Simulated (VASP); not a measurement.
Input of a VASP 6.6.1 run:

The input INCAR:

```
SYSTEM = PtSe2
ALGO     = Normal         ! electronic algorithm
EDIFF    = 1E-6           ! SCF threshold, eV
ENCUT    = 500            ! plane-wave cutoff, eV
GGA      = PE             ! functional
GGA_COMPAT= .False.      
ISIF     = 2              ! what is computed and relaxed
ISMEAR   = 1              ! smearing method
LASPH    = .True.         ! aspherical terms in the spheres
LCHARG   = .True.         ! write CHGCAR
LELF     = .True.         ! ELF
LREAL    = .False.        ! projectors in reciprocal space
LVHAR    = .True.       
LWAVE    = .False.        ! write WAVECAR
NBANDS   = 18             ! bands
NELM     = 120            ! most SCF steps
PREC     = Accurate       ! precision mode
SIGMA    = 0.2            ! smearing width, eV
```

KPOINTS

```
k-points
0
Gamma
  6 6 4
  0 0 0
```

POSCAR

```
PtSe2
1.0
    3.7286599650      0.0000000000      0.0000000000
   -1.8643299825      3.2291142518      0.0000000000
    0.0000000000      0.0000000000      5.2770333951
Pt Se
1 2
Direct
    0.0000000000      0.0000000000      0.0000000000
    0.3333333333      0.6666666667      0.2462223074
    0.6666666667      0.3333333333      0.7537776926
```

Potentials or basis: VASP PAW PBE potentials, release 64 (Pt, Se).

Command:

```console
$ cat potpaw_PBE.64/Pt/POTCAR potpaw_PBE.64/Se/POTCAR > POTCAR
$ mpirun -np 1 vasp_std > vasp.out
```

Q: Predict the pressure.

A: 3.8 GPa.

Q: Estimate the largest force.

A: 0.179 eV/Å.

Stress tensor (GPa, compression positive):
```
4.36 0.00 0.00
0.00 4.36 0.00
0.00 0.00 2.54
```

Caveat: the cell stands under pressure.

The PBE single point behind this (3 atoms in its input) took 39 s of wall time on one MPI rank of Intel Xeon 8481C. The host was shared with other jobs.
